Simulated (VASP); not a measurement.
Input of a VASP 6.6.1 run:

INCAR

```
SYSTEM = Li14Ta17O48
ALGO = Normal ; EDIFF = 1E-6
EDIFFG = -0.02 ; ENCUT = 520
GGA = PE ; IBRION = 2
ISIF = 2 ; ISMEAR = 0
LASPH = .True. ; LCHARG = .False.
LREAL = Auto ; LUSENCCL = .False.
LWAVE = .False. ; NELECT = 514.0
NELM = 80 ; NSW = 80
PREC = Accurate ; SIGMA = 0.02
```

Contents of KPOINTS:

```
k-points
0
Gamma
  1 1 1
  0 0 0
```

File POSCAR:

```
Li14Ta17O48
1.0
    5.1540000000      2.9756632874      9.1886666666
   -5.1540000000      2.9756632874      9.1886666666
    0.0000000000     -5.9513265748      9.1886666666
Ta Li O
17 14 48
Direct
    0.1404000000      0.1404000000      0.1404000000
    0.0004500000      0.0004500000      0.0004500000
    0.0004500000      0.0004500000      0.5004500000
    0.0004500000      0.5004500000      0.0004500000
    0.0004500000      0.5004500000      0.5004500000
    0.5004500000      0.0004500000      0.0004500000
    0.5004500000      0.0004500000      0.5004500000
    0.5004500000      0.5004500000      0.0004500000
    0.5004500000      0.5004500000      0.5004500000
    0.2504500000      0.2504500000      0.2504500000
    0.2504500000      0.2504500000      0.7504500000
    0.2504500000      0.7504500000      0.2504500000
    0.2504500000      0.7504500000      0.7504500000
    0.7504500000      0.2504500000      0.2504500000
    0.7504500000      0.2504500000      0.7504500000
    0.7504500000      0.7504500000      0.2504500000
    0.7504500000      0.7504500000      0.7504500000
    0.1404000000      0.1404000000      0.6404000000
    0.1404000000      0.6404000000      0.1404000000
    0.1404000000      0.6404000000      0.6404000000
    0.6404000000      0.1404000000      0.1404000000
    0.6404000000      0.1404000000      0.6404000000
    0.6404000000      0.6404000000      0.1404000000
    0.6404000000      0.6404000000      0.6404000000
    0.3904000000      0.3904000000      0.8904000000
    0.3904000000      0.8904000000      0.3904000000
    0.3904000000      0.8904000000      0.8904000000
    0.8904000000      0.3904000000      0.3904000000
    0.8904000000      0.3904000000      0.8904000000
    0.8904000000      0.8904000000      0.3904000000
    0.8904000000      0.8904000000      0.8904000000
    0.0596350000      0.1818500000      0.3632150000
    0.0596350000      0.1818500000      0.8632150000
    0.0596350000      0.6818500000      0.3632150000
    0.0596350000      0.6818500000      0.8632150000
    0.5596350000      0.1818500000      0.3632150000
    0.5596350000      0.1818500000      0.8632150000
    0.5596350000      0.6818500000      0.3632150000
    0.5596350000      0.6818500000      0.8632150000
    0.3632150000      0.0596350000      0.1818500000
    0.3632150000      0.0596350000      0.6818500000
    0.3632150000      0.5596350000      0.1818500000
    0.3632150000      0.5596350000      0.6818500000
    0.8632150000      0.0596350000      0.1818500000
    0.8632150000      0.0596350000      0.6818500000
    0.8632150000      0.5596350000      0.1818500000
    0.8632150000      0.5596350000      0.6818500000
    0.1818500000      0.3632150000      0.0596350000
    0.1818500000      0.3632150000      0.5596350000
    0.1818500000      0.8632150000      0.0596350000
    0.1818500000      0.8632150000      0.5596350000
    0.6818500000      0.3632150000      0.0596350000
    0.6818500000      0.3632150000      0.5596350000
    0.6818500000      0.8632150000      0.0596350000
    0.6818500000      0.8632150000      0.5596350000
    0.1132150000      0.4318500000      0.3096350000
    0.1132150000      0.4318500000      0.8096350000
    0.1132150000      0.9318500000      0.3096350000
    0.1132150000      0.9318500000      0.8096350000
    0.6132150000      0.4318500000      0.3096350000
    0.6132150000      0.4318500000      0.8096350000
    0.6132150000      0.9318500000      0.3096350000
    0.6132150000      0.9318500000      0.8096350000
    0.4318500000      0.3096350000      0.1132150000
    0.4318500000      0.3096350000      0.6132150000
    0.4318500000      0.8096350000      0.1132150000
    0.4318500000      0.8096350000      0.6132150000
    0.9318500000      0.3096350000      0.1132150000
    0.9318500000      0.3096350000      0.6132150000
    0.9318500000      0.8096350000      0.1132150000
    0.9318500000      0.8096350000      0.6132150000
    0.3096350000      0.1132150000      0.4318500000
    0.3096350000      0.1132150000      0.9318500000
    0.3096350000      0.6132150000      0.4318500000
    0.3096350000      0.6132150000      0.9318500000
    0.8096350000      0.1132150000      0.4318500000
    0.8096350000      0.1132150000      0.9318500000
    0.8096350000      0.6132150000      0.4318500000
    0.8096350000      0.6132150000      0.9318500000
```

Potentials or basis: VASP PAW PBE potentials, release 64 (Ta_pv, Li_sv, O).

Run with:

```console
$ cat potpaw_PBE.64/Ta_pv/POTCAR potpaw_PBE.64/Li_sv/POTCAR potpaw_PBE.64/O/POTCAR > POTCAR
$ mpirun -np 1 vasp_gam > vasp.out
```

Problem. Predict the energy gained by relaxing.

Solution. 82.8 meV/atom.

Final structure:
```
CELL_PARAMETERS angstrom
5.15400 2.97566 9.18867
-5.15400 2.97566 9.18867
0.00000 -5.95133 9.18867
ATOMIC_POSITIONS crystal
Ta 0.14395 0.14395 0.14395
Ta 0.00166 0.00166 0.00166
Ta 0.99335 0.98914 0.51819
Ta 0.98914 0.51819 0.99335
Ta 0.99658 0.50668 0.49770
Ta 0.51819 0.99335 0.98914
Ta 0.49770 0.99658 0.50668
Ta 0.50668 0.49770 0.99658
Ta 0.50058 0.50058 0.50058
Ta 0.25560 0.25560 0.25560
Ta 0.25016 0.26480 0.72748
Ta 0.26480 0.72748 0.25016
Ta 0.25412 0.74998 0.75136
Ta 0.72748 0.25016 0.26480
Ta 0.75136 0.25412 0.74998
Ta 0.74998 0.75136 0.25412
Ta 0.74781 0.74781 0.74781
Li 0.13301 0.14024 0.64761
Li 0.14024 0.64761 0.13301
Li 0.14892 0.63831 0.64139
Li 0.64761 0.13301 0.14024
Li 0.64139 0.14892 0.63831
Li 0.63831 0.64139 0.14892
Li 0.63897 0.63897 0.63897
Li 0.38908 0.39204 0.88666
Li 0.39204 0.88666 0.38908
Li 0.38376 0.89033 0.89482
Li 0.88666 0.38908 0.39204
Li 0.89482 0.38376 0.89033
Li 0.89033 0.89482 0.38376
Li 0.89754 0.89754 0.89754
O 0.06279 0.17813 0.35108
O 0.06084 0.18260 0.86122
O 0.05622 0.68765 0.36505
O 0.05593 0.68891 0.86148
O 0.55796 0.17972 0.36272
O 0.55572 0.18514 0.86448
O 0.56012 0.68384 0.36030
O 0.55666 0.68653 0.86219
O 0.35108 0.06279 0.17813
O 0.36505 0.05622 0.68765
O 0.36272 0.55796 0.17972
O 0.36030 0.56012 0.68384
O 0.86122 0.06084 0.18260
O 0.86148 0.05593 0.68891
O 0.86448 0.55572 0.18514
O 0.86219 0.55666 0.68653
O 0.17813 0.35108 0.06279
O 0.17972 0.36272 0.55796
O 0.18261 0.86122 0.06084
O 0.18514 0.86448 0.55572
O 0.68765 0.36505 0.05622
O 0.68384 0.36030 0.56012
O 0.68891 0.86148 0.05593
O 0.68653 0.86219 0.55666
O 0.11211 0.43898 0.30365
O 0.11288 0.43206 0.81024
O 0.11441 0.94566 0.29298
O 0.11263 0.93288 0.80783
O 0.61867 0.43834 0.30464
O 0.61233 0.43777 0.80609
O 0.60822 0.93522 0.30851
O 0.61174 0.93621 0.80528
O 0.43898 0.30365 0.11211
O 0.43834 0.30464 0.61867
O 0.43206 0.81024 0.11288
O 0.43777 0.80609 0.61233
O 0.94566 0.29298 0.11441
O 0.93522 0.30851 0.60822
O 0.93288 0.80783 0.11263
O 0.93621 0.80528 0.61174
O 0.30365 0.11211 0.43898
O 0.29298 0.11441 0.94566
O 0.30464 0.61867 0.43834
O 0.30851 0.60822 0.93522
O 0.81024 0.11288 0.43206
O 0.80783 0.11263 0.93288
O 0.80609 0.61233 0.43777
O 0.80528 0.61174 0.93621
```

Caveat: the k points lie up to 0.74 Å⁻¹ apart; the cell carries a net charge on a neutralising background, which shifts energy and pressure.

Run time: the PBE relaxation behind this (79 atoms in its input) needed 35 min of wall time on one NVIDIA H100 GPU, with one MPI rank of Intel Xeon Platinum 8481C (Sapphire Rapids). The host and GPU were shared, so the time is rough.
